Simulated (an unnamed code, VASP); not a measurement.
**Bi2TeO3: VASP beside the unnamed code**

```xyz
6
Lattice="3.5145 0.0000 0.0000 0.0000 3.5145 0.0000 0.0000 0.0000 8.7182" Properties=species:S:1:pos:R:3 pbc="T T T"
Bi    0.0000    1.7572    5.8053
Bi    1.7572    0.0000    2.9129
Te    0.0000    0.0000    0.0000
O     1.7572    1.7572    0.0000
O     0.0000    1.7572    3.4852
O     1.7572    0.0000    5.2330
```

Change from the starting cell: species swapped into the Zr2CuSb3 type (P-4m2, No. 115).

Alike in both runs: functional PBE; k mesh 4 × 4 × 2; occupations gaussian, width 0.1 eV; no spin polarisation.

The unnamed code relaxed the structure, and its values are those at the end. VASP's run is a single point on that final structure, the one shown.

```csv
,VASP,unnamed code
version,VASP 6.6.1,unnamed code
potentials or method,"VASP PAW PBE potentials, release 64 (Bi_d, Te, O)","scalar-relativistic, plane waves, PAW"
plane-wave cutoff (eV),520,420
valence electrons in the cell,54,64
```

|  | VASP | unnamed code | unnamed code less VASP |
| --- | --- | --- | --- |
| gap on the k mesh at the Fermi level (eV) | none | none | - |
| pressure (GPa) | -0.2 | -0.1 | +0.10 |
| rms of the force components (eV/Å) | 0.008 | 0.005 | -0.0032 |

A gap of «none» marks a metal or a gap that the smearing closes. VASP's potentials hold 54 valence electrons a cell and the unnamed code's 64, so a difference there can come from the potentials and not from the codes.

The k mesh is coarse, so the values compare programs but aren't converged. Spin-orbit coupling is off throughout.

Cost of the runs:

- unnamed code: 36 s of wall time on 1 thread of an Arm Neoverse V2, started by `dft run input.yaml --threads 1 --pin off --max-ram 2560MiB --backend cpu --events-out ev --progress --plain --runs-dir out`.

Each run was timed once on a host shared with other jobs, which can slow it. The unnamed code's time covers its whole relaxation, of 8 steps. The unnamed code was a development build. These times show the scale of the cost.
